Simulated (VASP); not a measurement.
Here is a VASP 6.6.1 calculation.

Contents of INCAR:

```
ALGO = Normal
EDIFF = 1E-6
ENCUT = 600
GGA = PE
GGA_COMPAT = F
ISIF = 2
ISMEAR = 0
LASPH = T
LCHARG = F
LMAXMIX = 4
LORBIT = 11
LORBMOM = T
LREAL = F
LSORBIT = T
LWAVE = F
MAGMOM = 0 0 0 0 0 0 0 0 0 0 0 0
NBANDS = 64
NELM = 200
PREC = Accurate
SIGMA = 0.1
```

The input KPOINTS:

```
k-points
0
Gamma
  4 4 4
```

The input POSCAR:

```
In3Cu
1.0
    4.4827670000      0.0000000000      0.0000000000
    0.0000000000      4.4827670000      0.0000000000
    0.0000000000      0.0000000000      4.4827670000
In Cu
3 1
Direct
    0.0920000000      1.4230000000      0.9940000000
    0.5920000000      0.9230000000      0.9940000000
    0.5920000000      1.4230000000      0.4940000000
    0.0920000000      0.9230000000      0.4940000000
```

Potentials or basis: VASP PAW PBE potentials, release 64 (In_d, Cu).

Run with:

```bash
$ cat potpaw_PBE.64/In_d/POTCAR potpaw_PBE.64/Cu/POTCAR > POTCAR
$ mpirun -np 1 vasp_ncl > vasp.out
```

(1) What does it give for the net moment?

(2) Estimate the pressure.

Answers

(1) 0.00 μB per cell.

(2) 1.1 GPa.

The PBE single point with spin-orbit coupling behind this (4 atoms in its input) took 4.2 min of wall time on one MPI rank of Intel Xeon 8481C. The host was shared, so the time is rough.
